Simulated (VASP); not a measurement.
Input of a VASP 6.6.1 run:

Contents of INCAR:

```
SYSTEM = Zn
PREC = Accurate
ENCUT = 500
EDIFF = 1E-6
ISMEAR = -1
SIGMA = 0.15
LREAL = .False.
LASPH = .True.
NELM = 120
ALGO = Normal
ISIF = 2
LWAVE = .False.
LCHARG = .False.
GGA = PE
NBANDS = 19
GGA_COMPAT = .False.
```

KPOINTS

```
Automatic mesh
0
Gamma
  10 10 5
  0 0 0
```

POSCAR

```
Zn
1.0
    2.6154949103      0.0000000000      0.0000000000
   -1.3077474551      2.2650852041      0.0000000000
    0.0000000000      0.0000000000      4.8646246159
Zn
2
Direct
    0.3333333333      0.6666666667      0.2500000000
    0.6666666667      0.3333333333      0.7500000000
```

Potentials or basis: VASP PAW PBE potentials, release 64 (Zn).

Run with:

```bash
$ cat potpaw_PBE.64/Zn/POTCAR > POTCAR
$ mpirun -np 1 vasp_std > vasp.out
```

(1) Estimate the pressure.

(2) What does it give for the band gap on the k mesh?

Answers

(1) 4.7 GPa.

(2) zero (bands 12 and 13 overlap by 4.14 eV).

Caveat: the cell stands under pressure.

The PBE single point behind this (2 atoms in its input) needed 14 s (wall time) on one MPI rank of Intel Xeon 8481C. The host was shared with other jobs.
